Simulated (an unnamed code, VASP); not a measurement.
**Two plane-wave programs on BeBi3**

File INCAR:

```
ALGO = Fast
EDIFF = 1E-6
ENCUT = 520
GGA = PE
ISIF = 2
ISMEAR = 0
LASPH = T
LCHARG = F
LREAL = F
LWAVE = F
NBANDS = 57
NELM = 100
PREC = Accurate
SIGMA = 0.1
```

KPOINTS

```
k-points
0
Gamma
  3 3 4
```

POSCAR

```
BeBi3
1.0
    6.6302698981      0.0000000000      0.0000000000
   -3.3151349491      5.7419821657      0.0000000000
    0.0000000000      0.0000000000      5.3218145930
Be Bi
2 6
Direct
    0.3333333333      0.6666666667      0.2500000000
    0.6666666667      0.3333333333      0.7500000000
    0.8330000000      0.6660000000      0.2500000000
    0.1670000000      0.8330000000      0.7500000000
    0.3340000000      0.1670000000      0.2500000000
    0.1670000000      0.3340000000      0.7500000000
    0.8330000000      0.1670000000      0.2500000000
    0.6660000000      0.8330000000      0.7500000000
```

Input for the unnamed code:

```yaml
crystal:
  lattice:
    - [6.6302698981, 0.0, 0.0]
    - [-3.3151349491, 5.7419821657, 0.0]
    - [0.0, 0.0, 5.321814593]
  atoms:
    - { symbol: Be, position: [0.3333333333, 0.6666666667, 0.25] }
    - { symbol: Be, position: [0.6666666667, 0.3333333333, 0.75] }
    - { symbol: Bi, position: [0.833, 0.666, 0.25] }
    - { symbol: Bi, position: [0.167, 0.833, 0.75] }
    - { symbol: Bi, position: [0.334, 0.167, 0.25] }
    - { symbol: Bi, position: [0.167, 0.334, 0.75] }
    - { symbol: Bi, position: [0.833, 0.167, 0.25] }
    - { symbol: Bi, position: [0.666, 0.833, 0.75] }
basis:
  ecutwfc: 420
kpoints:
  mp_grid: { grid: [3, 3, 4] }
hamiltonian:
  xc: pbe
scf:
  occupations: { method: gaussian, width: 0.1 }
  lower_state_search: "off"
output:
  forces: true
  stress: true
  eigenvalues: true
```

Alike in both runs: task single point; functional PBE; k mesh 3 × 3 × 4; occupations gaussian, width 0.1 eV; no spin polarisation.

|  | VASP | unnamed code |
| --- | --- | --- |
| version | VASP 6.6.1 | unnamed code |
| potentials or method | VASP PAW PBE potentials, release 64 (Be, Bi_d) | scalar-relativistic, plane waves, PAW |
| plane-wave cutoff (eV) | 520 | 420 |
| valence electrons in the cell | 94 | 94 |

VASP gave:

* gap on the k mesh at the Fermi level (eV): none
* pressure (GPa): 5.5
* traceless stress, the component that is largest in VASP (GPa): -0.78
* rms of the force components (eV/Å): 0.335

Question: What did the unnamed code give for the same quantities?

Answer: gap on the k mesh at the Fermi level (eV): none; pressure (GPa): 5.5; traceless stress, the component that is largest in VASP (GPa): -0.79; rms of the force components (eV/Å): 0.334.

Atom by atom the forces differ by 0.001 eV/Å (rms over components). A gap of «none» marks a metal or a gap that the smearing closes.

The k mesh is coarse, so the values compare programs but aren't converged. Spin-orbit coupling is off throughout.

Run times:

|  | unnamed code | VASP |
| --- | --- | --- |
| wall time | 5.9 s | not given |
| run on | 1 thread | 1 core |
| processor | Arm Neoverse V1 | Intel Xeon 6975P-C (Granite Rapids) |
| launch command | `dft run input.yaml --threads 1 --pin off --max-ram 2560MiB --backend cpu --events-out ev --progress --plain --runs-dir out` | `mpirun -np 1 vasp_std > vasp.out` |

Each time is that of a single run on a host shared with other jobs, which can slow it. A time includes anything else that the run computed. The unnamed code was a development build. These times show the scale of the cost.
